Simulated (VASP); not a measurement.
# Zn in VASP: further runs

Zn is run at these levels: PBEsol; tasks: single point.

Everything below comes from runs of VASP 6.6.1. Logs are shortened: lines on timing, memory, paths and dates and some standing lists are left out, and cuts for length are marked.

## (1) The cell of the first run

It takes space group Fm-3m (No. 225, cubic). Conventional cell: a = 3.812 Å, b = 3.812 Å, c = 3.812 Å, α = 90.00°, β = 90.00°, γ = 90.00°. Within 3.6 Å of Zn (site symmetry m-3m) lie 12 Zn at 2.70 Å.

This isn't the form of Zn at room conditions, which is hcp.

## (2) Single point, PBEsol (strain -0.030 along x and y, -0.030 along z)

INCAR reads:

```
  PREC = Accurate
  ENCUT = 500
  EDIFF = 1E-6
  ISMEAR = 0
  SIGMA = 0.15
  LREAL = False
  LASPH = True
  NELM = 120
  ALGO = Normal
  ISIF = 2
  LWAVE = False
  LCHARG = False
  GGA = PS
  NBANDS = 12
  GGA_COMPAT = False
```

KPOINTS reads:

```
Automatic mesh
0
Gamma
  20 20 20
```

POSCAR reads:

```
Zn
1.0
    0.0000000000      1.9058327200      1.9058327200
    1.9058327200      0.0000000000      1.9058327200
    1.9058327200      1.9058327200      0.0000000000
Zn
1
Direct
    0.0000000000      0.0000000000      0.0000000000
```

Potentials or basis: VASP PAW PBE potentials, release 64 (Zn).

Launch:

```sh
cat potpaw_PBE.64/Zn/POTCAR > POTCAR
mpirun -np 1 vasp_std > vasp.out
```

OUTCAR:

```text
PREC = Accurate
   ENCUT = 500
   EDIFF = 1E-6
   ISMEAR = 0
   LREAL = False
   LASPH = True
   NELM = 120
   ISIF = 2
   GGA = PS

 ion  position               nearest neighbor table
   1  0.000  0.000  0.000-

  LATTYP: Found a face centered cubic cell.
 ALAT       =     3.8116654400

  Lattice vectors:

 A1 = (   0.0000000000,   1.9058327200,   1.9058327200)
 A2 = (   1.9058327200,   0.0000000000,   1.9058327200)
 A3 = (   1.9058327200,   1.9058327200,   0.0000000000)

Analysis of symmetry for initial positions (statically):
=====================================================================
 Subroutine PRICEL returns:
 Original cell was already a primitive cell.

 Routine SETGRP: Setting up the symmetry group for a
 face centered cubic supercell.

 Subroutine GETGRP returns: Found 48 space group operations
 (whereof 48 operations were pure point group operations)
 out of a pool of 48 trial point group operations.

The static configuration has the point symmetry O_h .

Analysis of symmetry for dynamics (positions and initial velocities):
=====================================================================
 Subroutine PRICEL returns:
 Original cell was already a primitive cell.

 Routine SETGRP: Setting up the symmetry group for a
 face centered cubic supercell.

 Subroutine GETGRP returns: Found 48 space group operations
 (whereof 48 operations were pure point group operations)
 out of a pool of 48 trial point group operations.

The dynamic configuration has the point symmetry O_h .

 Subroutine INISYM returns: Found 48 space group operations
 (whereof 48 operations are pure point group operations),
 and found     1 'primitive' translations

----------------------------------------------------------------------------------------

                                     Primitive cell

  volume of cell :      13.8447

  direct lattice vectors                    reciprocal lattice vectors
     0.000000000  1.905832720  1.905832720    -0.262352511  0.262352511  0.262352511
     1.905832720  0.000000000  1.905832720     0.262352511 -0.262352511  0.262352511
     1.905832720  1.905832720  0.000000000     0.262352511  0.262352511 -0.262352511

  length of vectors
     2.695254480  2.695254480  2.695254480     0.454407879  0.454407879  0.454407879

  position of ions in fractional coordinates (direct lattice)
     0.000000000  0.000000000  0.000000000

  ion indices of the primitive-cell ions
   primitive index   ion index
                 1           1
[... 79 lines left out ...]
   ISYM   =      2    0-nonsym 1-usesym 2-fastsym
   POTIM  = 0.5000    time-step for ionic-motion
   TEBEG  =    0.0;   TEEND  =   0.0 temperature during run
   PSTRESS=    0.0 pullay stress
   NELECT =      12.0000    total number of electrons
   NUPDOWN=      -1.0000    fix difference up-down
   EMIN   =  10.00;   EMAX   =-10.00  energy-range for DOS
   EFERMI =   0.00;   METHOD = LEGACY
   ISMEAR =     0;   SIGMA  =   0.15  broadening in eV -4-tet -1-fermi 0-gaus
   EFERMI_NEDOS =   21; number of points for ismear=-14 and -15
   IALGO  =     38    algorithm
   IMIX   =      4    mixing-type and parameters
     AMIX     =   0.40;   BMIX     =  1.00
     AMIX_MAG =   1.60;   BMIX_MAG =  1.00
  volume/ion in A,a.u.               =      13.84        93.43
  Fermi-wavevector in a.u.,A,eV,Ry     =   1.560895  2.949665 33.149159  2.436394
  Thomas-Fermi vector in A             =   2.664040
   LORBIT       =      0    0 simple, 1 ext, 2 COOP (PROOUT), +10 PAW based schemes
   GGA     = PS    functional components
   LHFCALC =     F    Hartree Fock is set to
   AEXX    =    0.0000 exact exchange contribution
   IVDW    =     0    specifies the selected vdW correction
   LEPSILON=     F    determine dielectric tensor
   LRPA    =     F    only Hartree local field effects (RPA)
 non-spin polarized calculation
 Gauss-broadening in eV      SIGMA  =   0.15
  energy-cutoff  :      500.00
  volume of cell :       13.84
 maximum number of plane-waves:       364
   NGX =  9   NGY =  9   NGZ =  9

 number of electron      12.0000018 magnetization

 Free energy of the ion-electron system (eV)
  ---------------------------------------------------
  ext. energy  EPLUGINS =         0.00000000
  ---------------------------------------------------
  free energy    TOTEN  =        -1.55956749 eV

  energy without entropy =       -1.55688674  energy(sigma->0) =       -1.55822712

 E-fermi :   3.6288     XC(G=0): -12.2143

 val. band max:        3.6223032806   @ k =  -0.4000   0.4000   0.0000
 cond. band min:       3.6370283996   @ k =  -0.3500   0.4000   0.1500
 fundamental gap:      0.0147251189
 Fermi energy:         3.6288300987

 k-point     1 :       0.0000    0.0000    0.0000
  band No.  band energies     occupation
      1      -7.5397      2.00000
      2      -4.2572      2.00000
      3      -4.2572      2.00000
      4      -4.2572      2.00000
      5      -3.8021      2.00000
      6      -3.8021      2.00000
      7      23.1342      0.00000
      8      23.1342      0.00000
      9      23.1342      0.00000
     10      23.2025      0.00000
     11      25.7973      0.00000
     12      25.7973      0.00000
[... 331 lines left out ...]
 k-point    24 :      -0.3500    0.0500    0.0000
  band No.  band energies     occupation
      1      -5.1546      2.00000
      2      -4.2288      2.00000
      3      -4.2097      2.00000
      4      -3.6204      2.00000
      5      -3.6073      2.00000
      6      -2.4050      2.00000
      7       6.3963      0.00000
      8      18.3278      0.00000
      9      20.7566      0.00000
     10      21.9681      0.00000
     11      23.9972      0.00000
     12      25.4510      0.00000

 [... further k-points ...]

------------------------ aborting loop because EDIFF is reached ----------------------------------------

  FORCE on cell =-STRESS in cart. coord.  units (eV):
  Direction    XX          YY          ZZ          XY          YZ          ZX
  --------------------------------------------------------------------------------------
  -------------------------------------------------------------------------------------
  Total        0.2274395      0.2274395      0.2274395     -0.0000000     -0.0000000      0.0000000
  in kB       26.3203840     26.3203840     26.3203840     -0.0000000     -0.0000000      0.0000000
  external PRESSURE =      26.3203840 kB  Pullay stress =       0.0000000 kB

 VOLUME and BASIS-vectors are now :
 -----------------------------------------------------------------------------
  energy-cutoff  :      500.00
  volume of cell :       13.84
      direct lattice vectors                 reciprocal lattice vectors
     0.000000000  1.905832720  1.905832720    -0.262352511  0.262352511  0.262352511
     1.905832720  0.000000000  1.905832720     0.262352511 -0.262352511  0.262352511
     1.905832720  1.905832720  0.000000000     0.262352511  0.262352511 -0.262352511

 POSITION                                       TOTAL-FORCE (eV/Angst)
 -----------------------------------------------------------------------------------
      0.00000      0.00000      0.00000         0.000000     -0.000000      0.000000
 -----------------------------------------------------------------------------------
    total drift:                                0.000000      0.000000      0.000000

  FREE ENERGIE OF THE ION-ELECTRON SYSTEM (eV)
  ---------------------------------------------------
  free  energy   TOTEN  =        -1.5595674868 eV

  energy  without entropy=       -1.5568867443  energy(sigma->0) =       -1.55822712
```

Run time: 28 s. Hardware: 1 thread of Intel Xeon 8481C, shared host; peak memory 0.15 GiB.

What came out:

* Free energy: -1.5596 eV
* Pressure: 2.6 GPa
* Band gap on the k mesh: zero (bands 6 and 7 overlap by 3.52 eV)

Levels at points of the mesh, in eV from the Fermi level:
```csv
k point,band 4,band 5,band 6,band 7,band 8,band 9
"(0.00, 0.00, 0.00)",-7.89,-7.43,-7.43,19.51,19.51,19.51
"(0.50, 0.00, 0.00)",-7.10,-7.10,-3.36,-1.26,16.28,16.28
"(0.50, 0.50, 0.00)",-7.01,-7.01,-1.29,2.03,8.84,8.84
```

Caveat: the cell differs from its parent crystal (strain -0.030 along x and y, -0.030 along z); the PAW data sets were made with another functional, which shifts forces and pressure a little.

## (3) Single point, PBEsol (strain -0.030 along x and y, +0.030 along z)

INCAR reads:

```
PREC = Accurate
ENCUT = 500
EDIFF = 1E-6
ISMEAR = 0
SIGMA = 0.15
LREAL = False
LASPH = True
NELM = 120
ALGO = Normal
ISIF = 2
LWAVE = False
LCHARG = False
GGA = PS
NBANDS = 12
GGA_COMPAT = False
```

KPOINTS is that of step 2.

POSCAR reads:

```
Zn
1.0
    0.0000000000      1.9058327200      2.0237192800
    1.9058327200      0.0000000000      2.0237192800
    1.9058327200      1.9058327200      0.0000000000
Zn
1
Direct
    0.0000000000      0.0000000000      0.0000000000
```

Potentials or basis: VASP PAW PBE potentials, release 64 (Zn).

Launch:

```sh
cat potpaw_PBE.64/Zn/POTCAR > POTCAR
mpirun -np 1 vasp_std > vasp.out
```

It took 61 s on 1 thread of Intel Xeon 8481C, shared host; peak memory 0.21 GiB.

Results (log left out):

```
Free energy            : -1.5495 eV
Pressure               : -2.5 GPa
Band gap on the k mesh : zero (bands 6 and 7 overlap by 3.65 eV)
```

Stress tensor (GPa, compression positive):
```
-0.91  0.00  0.00
 0.00 -0.91  0.00
 0.00  0.00 -5.61
```

Levels at points of the mesh, in eV from the Fermi level:
```csv
k point,band 4,band 5,band 6,band 7,band 8,band 9
"(0.00, 0.00, 0.00)",-7.61,-7.34,-7.19,18.66,18.66,18.86
"(0.50, 0.00, 0.00)",-6.99,-6.93,-3.04,-1.31,14.42,16.48
"(0.50, 0.50, 0.00)",-6.89,-6.89,-1.72,0.87,9.41,9.41
"(0.50, 0.00, 0.50)",-6.94,-6.83,-0.74,2.35,8.02,8.37
```

Caveat: the cell differs from its parent crystal (strain -0.030 along x and y, +0.030 along z); the PAW data sets were made with another functional, which shifts forces and pressure a little.

## (4) Single point, PBEsol (strain +0.000 along x and y, +0.030 along z)

INCAR reads:

```
SYSTEM = Zn
PREC = Accurate ; ENCUT = 500
EDIFF = 1E-6 ; ISMEAR = 0
SIGMA = 0.15 ; LREAL = .FALSE.
LASPH = .TRUE. ; NELM = 120
ALGO = Normal ; ISIF = 2
LWAVE = .FALSE. ; LCHARG = .FALSE.
GGA = PS ; NBANDS = 12
GGA_COMPAT = .FALSE.
```

KPOINTS reads:

```
Automatic mesh
0
G
  20 20 20
  0 0 0
```

POSCAR reads:

```
Zn
1.0
    0.0000000000      1.9647760000      2.0237192800
    1.9647760000      0.0000000000      2.0237192800
    1.9647760000      1.9647760000      0.0000000000
Zn
1
Direct
    0.0000000000      0.0000000000      0.0000000000
```

Launch:

```sh
cat potpaw_PBE.64/Zn/POTCAR > POTCAR
mpirun -np 1 vasp_std > vasp.out
```

Run time: 51 s. Hardware: 1 thread of Intel Xeon 8481C, shared host; peak memory 0.22 GiB.

The run converged. Its results:

- Free energy: -1.5299 eV
- Pressure: -6.3 GPa
- Band gap on the k mesh: zero (bands 6 and 7 overlap by 3.68 eV)

Stress tensor (GPa, compression positive):
```
-5.49  0.00  0.00
 0.00 -5.49  0.00
 0.00  0.00 -7.85
```

Levels at points of the mesh, in eV from the Fermi level:
```csv
k point,band 2,band 3,band 4,band 5,band 6,band 7,band 8,band 9,band 10,band 11
"(0.00, 0.00, 0.00)",-7.55,-7.48,-7.48,-7.18,-7.11,17.82,17.82,17.91,18.71,20.64
"(0.50, 0.00, 0.00)",-7.54,-7.47,-6.88,-6.86,-2.78,-1.42,14.40,15.30,17.36,18.20
"(0.50, 0.50, 0.00)",-8.09,-6.88,-6.81,-6.81,-1.23,1.15,8.66,8.66,12.23,13.37
"(0.50, 0.00, 0.50)",-8.08,-6.89,-6.82,-6.78,-0.77,1.86,7.99,8.17,11.75,12.72
```

Caveat: the cell differs from its parent crystal (strain +0.000 along x and y, +0.030 along z); the cell stands under tension; the PAW data sets were made with another functional, which shifts forces and pressure a little.

## (5) Single point, PBEsol (strain +0.030 along x and y, +0.000 along z)

INCAR reads:

```
ALGO = Normal ; EDIFF = 1E-6
ENCUT = 500 ; GGA = PS
GGA_COMPAT = False ; ISIF = 2
ISMEAR = 0 ; LASPH = True
LCHARG = True ; LELF = True
LREAL = False ; LVHAR = True
LWAVE = False ; NBANDS = 12
NELM = 120 ; PREC = Accurate
SIGMA = 0.15
```

KPOINTS reads:

```
k-points
0
Gamma
  20 20 20
```

POSCAR reads:

```
Zn
1.0
    0.0000000000      2.0237192800      1.9647760000
    2.0237192800      0.0000000000      1.9647760000
    2.0237192800      2.0237192800      0.0000000000
Zn
1
Direct
    0.0000000000      0.0000000000      0.0000000000
```

Launch:

```sh
cat potpaw_PBE.64/Zn/POTCAR > POTCAR
mpirun -np 1 vasp_std > vasp.out
```

It took 57 s on 1 thread of Intel Xeon 8481C, shared host; peak memory 0.23 GiB.

Results (log left out):

* Free energy: -1.5096 eV
* Pressure: -7.7 GPa
* Band gap on the k mesh: zero (bands 6 and 7 overlap by 3.66 eV)

Stress tensor (GPa, compression positive):
```
-8.23  0.00  0.00
 0.00 -8.23  0.00
 0.00  0.00 -6.54
```

Levels at points of the mesh, in eV from the Fermi level:
```
           k point  band 4  band 5  band 6  band 7  band 8  band 9
(0.00, 0.00, 0.00)   -7.38   -7.12   -7.06   17.39   17.48   17.48
(0.50, 0.00, 0.00)   -6.84   -6.82   -2.66   -1.46   14.17   14.83
(0.50, 0.50, 0.00)   -6.76   -6.76   -0.54    1.98    7.75    7.75
(0.50, 0.00, 0.50)   -6.79   -6.75   -1.00    1.29    8.24    8.41
```

Caveat: the cell differs from its parent crystal (strain +0.030 along x and y, +0.000 along z); the cell stands under tension; the PAW data sets were made with another functional, which shifts forces and pressure a little.

## (6) Summary

```csv
cell,gap on the mesh (eV),pressure (GPa)
"a = 2.695 Å, angles 60.0°, 1 atom",none,2.6
"a = 2.780, b = 2.780, c = 2.695 Å, angles 61.0, 61.0, 58.0°, 1 atom",none,-2.5
"a = 2.821, b = 2.821, c = 2.779 Å, angles 60.5, 60.5, 59.0°, 1 atom",none,-6.3
"a = 2.821, b = 2.821, c = 2.862 Å, angles 59.5, 59.5, 61.0°, 1 atom",none,-7.7
```

Alike in all rows: task single point; level PBEsol; potentials or basis VASP PAW PBE potentials, release 64 (Zn); no spin polarisation; k mesh 20 × 20 × 20; cutoff (eV) 500; smearing gaussian 0.15 eV.

Caveats: the PAW data sets were made with another functional, which shifts forces and pressure a little; the cell stands under tension (at least some runs).

Total energies depend on the potentials used, so only differences within one code and one set of settings carry meaning.

The gap in the log of VASP goes by the Fermi energy; the results here count the filled bands.